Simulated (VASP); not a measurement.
Input of a VASP 6.6.1 run:

File INCAR:

```
SYSTEM = InBi2B
PREC = Accurate
ENCUT = 520
EDIFF = 1E-6
ISMEAR = -1
SIGMA = 0.069
LREAL = .FALSE.
LASPH = .TRUE.
NELM = 100
ALGO = Normal
ISIF = 2
LWAVE = .FALSE.
LCHARG = .TRUE.
GGA = PS
LELF = .TRUE.
LVHAR = .TRUE.
NBANDS = 31
```

The input KPOINTS:

```
regular mesh
0
G
  4 4 4
  0 0 0
```

Contents of POSCAR:

```
InBi2B
1.0
    2.1345902575      1.2324062598      7.4173014321
   -2.1345902575      1.2324062598      7.4173014321
    0.0000000000     -2.4648125195      7.4173014321
B In Bi
1 1 2
Direct
    1.0482462057      0.0059187650     -0.0726418297
    0.4903373775      0.4924797091      0.4943880803
    0.3728599694      0.3718574351      0.3493439701
    0.8746050963      0.9031168913      0.9015986766
```

Potentials or basis: VASP PAW PBE potentials, release 64 (B, In_d, Bi_d).

The run is started by

```console
$ cat potpaw_PBE.64/B/POTCAR potpaw_PBE.64/In_d/POTCAR potpaw_PBE.64/Bi_d/POTCAR > POTCAR
$ mpirun -np 1 vasp_std > vasp.out
```

(1) Predict the largest force.

(2) What does it give for the pressure?

Answers

(1) 1.296 eV/Å.

(2) -0.1 GPa.

Caveat: the k points lie up to 0.43 Å⁻¹ apart, too coarse for converged energies and pressures of a metal; the atoms stand as in a frame of molecular dynamics; the PAW data sets were made with another functional, which shifts forces and pressure a little.

Run time: the PBEsol single point behind this (4 atoms in its input) took 4.2 min of wall time on one MPI rank of Intel Xeon Platinum 8559C (Emerald Rapids). The host was shared with other jobs.
